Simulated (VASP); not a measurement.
# WC (P-6m2) in VASP: a series of runs

Runs on WC. Level: PBE. Tasks: single point.

All numbers are computed with VASP 6.6.1; they aren't measurements. Logs are shortened: lines on timing, memory, paths and dates and some standing lists are left out, and cuts for length are marked.

### 1 The cell of the first run

It takes space group P-6m2 (No. 187, hexagonal). The conventional cell has a = 2.907 Å, b = 2.907 Å, c = 2.837 Å, α = 90.00°, β = 90.00°, γ = 120.00°. Within 3.0 Å of W (site symmetry -6m2) lie 6 C at 2.20 Å and 8 W at 2.84 to 2.91 Å. C (site symmetry -6m2) has 6 W at 2.20 Å and 8 C at 2.84 to 2.91 Å within 3.0 Å.

### 2 Single point, PBE

Contents of INCAR:

```
  PREC = Accurate
  ENCUT = 600
  EDIFF = 1E-6
  ISMEAR = -1
  SIGMA = 0.05
  LREAL = F
  LASPH = T
  NELM = 120
  ALGO = Normal
  ISIF = 2
  LWAVE = F
  LCHARG = F
  GGA = PE
  NBANDS = 16
  GGA_COMPAT = F
```

Contents of KPOINTS:

```
regular mesh
0
Gamma
  8 8 7
```

Contents of POSCAR:

```
WC
1.0
    2.9065000000      0.0000000000      0.0000000000
   -1.4532500000      2.5171028400      0.0000000000
    0.0000000000      0.0000000000      2.8366000000
W C
1 1
Direct
    0.0000000000      0.0000000000      0.0000000000
    0.6666666667      0.3333333333      0.5000000000
```

Potentials or basis: VASP PAW PBE potentials, release 64 (W_sv, C).

Run with:

```
$ cat potpaw_PBE.64/W_sv/POTCAR potpaw_PBE.64/C/POTCAR > POTCAR
$ mpirun -np 1 vasp_std > vasp.out
```

OUTCAR:

```text
PREC = Accurate
   ENCUT = 600
   EDIFF = 1E-6
   ISMEAR = -1
   LREAL = F
   LASPH = T
   NELM = 120
   ISIF = 2
   GGA = PE

 ion  position               nearest neighbor table
   1  0.000  0.000  0.000-   2 2.20   2 2.20   2 2.20   2 2.20   2 2.20   2 2.20
   2  0.667  0.333  0.500-   1 2.20   1 2.20   1 2.20   1 2.20   1 2.20   1 2.20

  LATTYP: Found a hexagonal cell.
 ALAT       =     2.9065000000
 C/A-ratio  =     0.9759504559

  Lattice vectors:

 A1 = (   2.9065000000,   0.0000000000,   0.0000000000)
 A2 = (  -1.4532500000,   2.5171028400,   0.0000000000)
 A3 = (   0.0000000000,   0.0000000000,   2.8366000000)

Analysis of symmetry for initial positions (statically):
=====================================================================
 Subroutine PRICEL returns:
 Original cell was already a primitive cell.

 Routine SETGRP: Setting up the symmetry group for a
 hexagonal supercell.

 Subroutine GETGRP returns: Found 12 space group operations
 (whereof 12 operations were pure point group operations)
 out of a pool of 24 trial point group operations.

The static configuration has the point symmetry D_3h.

Analysis of symmetry for dynamics (positions and initial velocities):
=====================================================================
 Subroutine PRICEL returns:
 Original cell was already a primitive cell.

 Routine SETGRP: Setting up the symmetry group for a
 hexagonal supercell.

 Subroutine GETGRP returns: Found 12 space group operations
 (whereof 12 operations were pure point group operations)
 out of a pool of 24 trial point group operations.

The dynamic configuration has the point symmetry D_3h.

 Subroutine INISYM returns: Found 12 space group operations
 (whereof 12 operations are pure point group operations),
 and found     1 'primitive' translations

----------------------------------------------------------------------------------------

                                     Primitive cell

  volume of cell :      20.7525

  direct lattice vectors                    reciprocal lattice vectors
     2.906500000  0.000000000  0.000000000     0.344056425  0.198641069  0.000000000
    -1.453250000  2.517102840  0.000000000     0.000000000  0.397282139  0.000000000
     0.000000000  0.000000000  2.836600000     0.000000000  0.000000000  0.352534725

  length of vectors
     2.906500000  2.906500003  2.836600000     0.397282139  0.397282139  0.352534725

  position of ions in fractional coordinates (direct lattice)
     0.000000000  0.000000000  0.000000000
[... 78 lines left out ...]
   EDIFF  = 0.1E-05   stopping-criterion for ELM
   LREAL  =      F    real-space projection
   EDIFFG = 0.1E-04   stopping-criterion for IOM
   NSW    =      0    number of steps for IOM
   IBRION =     -1    ionic relax: 0-MD 1-quasi-New 2-CG
   NFREE  =      0    steps in history (QN), initial steepest desc. (CG)
   ISIF   =      2    stress and relaxation
   ISYM   =      2    0-nonsym 1-usesym 2-fastsym
   POTIM  = 0.5000    time-step for ionic-motion
   TEBEG  =    0.0;   TEEND  =   0.0 temperature during run
   PSTRESS=    0.0 pullay stress
   NELECT =      18.0000    total number of electrons
   NUPDOWN=      -1.0000    fix difference up-down
   EMIN   =  10.00;   EMAX   =-10.00  energy-range for DOS
   EFERMI =   0.00;   METHOD = LEGACY
   ISMEAR =    -1;   SIGMA  =   0.05  broadening in eV -4-tet -1-fermi 0-gaus
   EFERMI_NEDOS =   21; number of points for ismear=-14 and -15
   IALGO  =     38    algorithm
   IMIX   =      4    mixing-type and parameters
     AMIX     =   0.40;   BMIX     =  1.00
     AMIX_MAG =   1.60;   BMIX_MAG =  1.00
  volume/ion in A,a.u.               =      10.38        70.02
  Fermi-wavevector in a.u.,A,eV,Ry     =   1.561262  2.950358 33.164744  2.437540
  Thomas-Fermi vector in A             =   2.664353
   LORBIT       =      0    0 simple, 1 ext, 2 COOP (PROOUT), +10 PAW based schemes
   GGA     = PE    functional components
   LHFCALC =     F    Hartree Fock is set to
   AEXX    =    0.0000 exact exchange contribution
   IVDW    =     0    specifies the selected vdW correction
   LEPSILON=     F    determine dielectric tensor
   LRPA    =     F    only Hartree local field effects (RPA)
 non-spin polarized calculation
  energy-cutoff  :      600.00
  volume of cell :       20.75
 maximum number of plane-waves:       704
 NGX is ok and might be reduce to    24

 number of electron      18.0000000 magnetization

 Free energy of the ion-electron system (eV)
  ---------------------------------------------------
  ext. energy  EPLUGINS =         0.00000000
  ---------------------------------------------------
  free energy    TOTEN  =       -22.44726567 eV

  energy without entropy =      -22.44547994  energy(sigma->0) =      -22.44637281

 E-fermi :  11.2140     XC(G=0): -13.7995

 val. band max:       11.1618467146   @ k =   0.0000   0.0000   0.0000
 cond. band min:      11.2240754240   @ k =   0.0000   0.0000   0.1429
 fundamental gap:      0.0622287094
 Fermi energy:        11.2140382614

 k-point     1 :       0.0000    0.0000    0.0000
  band No.  band energies     occupation
      1     -62.9171      2.00000
      2     -26.9099      2.00000
      3     -26.7908      2.00000
      4     -26.7908      2.00000
      5      -3.3762      2.00000
      6       6.7657      2.00000
[... 433 lines left out ...]
      3     -27.2444      2.00000
      4     -26.9066      2.00000
      5      -0.1635      2.00000
      6       4.3489      2.00000
[... 8 lines left out ...]
     15      24.8601      0.00000
     16      28.2452      0.00000

 [... further k-points ...]

------------------------ aborting loop because EDIFF is reached ----------------------------------------

  FORCE on cell =-STRESS in cart. coord.  units (eV):
  Direction    XX          YY          ZZ          XY          YZ          ZX
  --------------------------------------------------------------------------------------
  -------------------------------------------------------------------------------------
  Total        0.8856846      0.8856846      0.7801255      0.0000000      0.0000000      0.0000000
  in kB       68.3786125     68.3786127     60.2289999      0.0000000      0.0000000      0.0000000
  external PRESSURE =      65.6620750 kB  Pullay stress =       0.0000000 kB

 VOLUME and BASIS-vectors are now :
 -----------------------------------------------------------------------------
  energy-cutoff  :      600.00
  volume of cell :       20.75
      direct lattice vectors                 reciprocal lattice vectors
     2.906500000  0.000000000  0.000000000     0.344056425  0.198641069  0.000000000
    -1.453250000  2.517102840  0.000000000     0.000000000  0.397282139  0.000000000
     0.000000000  0.000000000  2.836600000     0.000000000  0.000000000  0.352534725

 POSITION                                       TOTAL-FORCE (eV/Angst)
 -----------------------------------------------------------------------------------
      0.00000      0.00000      0.00000        -0.000000      0.000000      0.000000
      1.45325      0.83903      1.41830         0.000000     -0.000000      0.000000
 -----------------------------------------------------------------------------------
    total drift:                                0.000000      0.000000      0.000000

  FREE ENERGIE OF THE ION-ELECTRON SYSTEM (eV)
  ---------------------------------------------------
  free  energy   TOTEN  =       -22.4472656745 eV

  energy  without entropy=      -22.4454799444  energy(sigma->0) =      -22.44637281
```

OSZICAR:

```text
N       E                     dE             d eps       ncg     rms          rms(c)
DAV:   1     0.117733012702E+03    0.11773E+03   -0.10523E+04  1280   0.139E+03
DAV:   2    -0.220566585284E+02   -0.13979E+03   -0.13447E+03  1552   0.355E+02
DAV:   3    -0.254986295384E+02   -0.34420E+01   -0.34311E+01  1416   0.524E+01
DAV:   4    -0.255166811208E+02   -0.18052E-01   -0.18051E-01  1648   0.436E+00
DAV:   5    -0.255168219875E+02   -0.14087E-03   -0.14087E-03  1464   0.361E-01    0.324E+01
DAV:   6    -0.225307099170E+02    0.29861E+01   -0.57518E+00  1544   0.258E+01    0.857E+00
DAV:   7    -0.224751355487E+02    0.55574E-01   -0.44089E-01  1320   0.506E+00    0.626E+00
DAV:   8    -0.224486687822E+02    0.26467E-01   -0.63713E-02  1408   0.214E+00    0.108E+00
DAV:   9    -0.224473232579E+02    0.13455E-02   -0.33773E-03  1384   0.436E-01    0.120E-01
DAV:  10    -0.224472694782E+02    0.53780E-04   -0.31192E-04  1568   0.201E-01    0.693E-02
DAV:  11    -0.224472669594E+02    0.25188E-05   -0.20723E-05  1440   0.394E-02    0.118E-02
DAV:  12    -0.224472657201E+02    0.12394E-05   -0.39394E-06  1472   0.171E-02    0.156E-03
DAV:  13    -0.224472656745E+02    0.45561E-07   -0.14685E-07   688   0.318E-03
   1 F= -.22447266E+02 E0= -.22446373E+02  d E =-.178573E-02
```

stdout:

```text
POSCAR found type information on POSCAR W C
 POSCAR found :  2 types and       2 ions
 scaLAPACK will be used
 LDA part: xc-table for (Slater+PW92), standard interpolation
 POSCAR, INCAR and KPOINTS ok, starting setup
 FFT: planning ... GRIDC
 FFT: planning ... GRID_SOFT
 FFT: planning ... GRID
 WAVECAR not read
 entering main loop
```

It took 6.5 s on 1 thread of Intel Xeon 8481C, shared host; peak memory 0.15 GiB.

Results:

- Free energy: -22.4473 eV
- Pressure: 6.6 GPa
- Band gap on the k mesh: zero (bands 9 and 10 overlap by 0.94 eV)

Caveat: the cell stands under pressure; spin-orbit coupling is left out, which moves the levels of the heavy elements.

### 3 Single point, PBE

Contents of INCAR:

```
SYSTEM = WC
PREC = Accurate ; ENCUT = 600
EDIFF = 1E-6 ; ISMEAR = -1
SIGMA = 0.05 ; LREAL = .False.
LASPH = .True. ; NELM = 120
ALGO = Normal ; ISIF = 2
LWAVE = .False. ; LCHARG = .False.
GGA = PE ; NBANDS = 16
GGA_COMPAT = .False.
```

Contents of KPOINTS:

```
Automatic mesh
0
Gamma
  8 8 7
  0 0 0
```

POSCAR is that of step 2.

Potentials or basis: VASP PAW PBE potentials, release 64 (W_sv, C).

Run with:

```
$ cat potpaw_PBE.64/W_sv/POTCAR potpaw_PBE.64/C/POTCAR > POTCAR
$ mpirun -np 1 vasp_std > vasp.out
```

Run time: 8.3 s. Hardware: 1 thread of Intel Xeon 8481C, shared host; peak memory 0.15 GiB.

The run converged. Its results:

```yaml
Free_energy: -22.4473 eV
Pressure: 6.6 GPa
Band_gap_on_the_k_mesh: zero (bands 9 and 10 overlap by 0.94 eV)
```

Stress tensor (GPa, compression positive):
```
6.84 0.00 0.00
0.00 6.84 0.00
0.00 0.00 6.02
```

Levels at points of the mesh, in eV from the Fermi level:
| k point | band 7 | band 8 | band 9 | band 10 | band 11 | band 12 |
| --- | --- | --- | --- | --- | --- | --- |
| (0.00, 0.00, 0.00) | -3.46 | -3.46 | -0.05 | 3.10 | 3.10 | 5.49 |
| (0.50, 0.00, 0.00) | -3.75 | -3.70 | -0.61 | 2.21 | 4.41 | 4.75 |

Caveat: the cell stands under pressure; spin-orbit coupling is left out, which moves the levels of the heavy elements.

The gap in the log of VASP goes by the Fermi energy; the results here count the filled bands.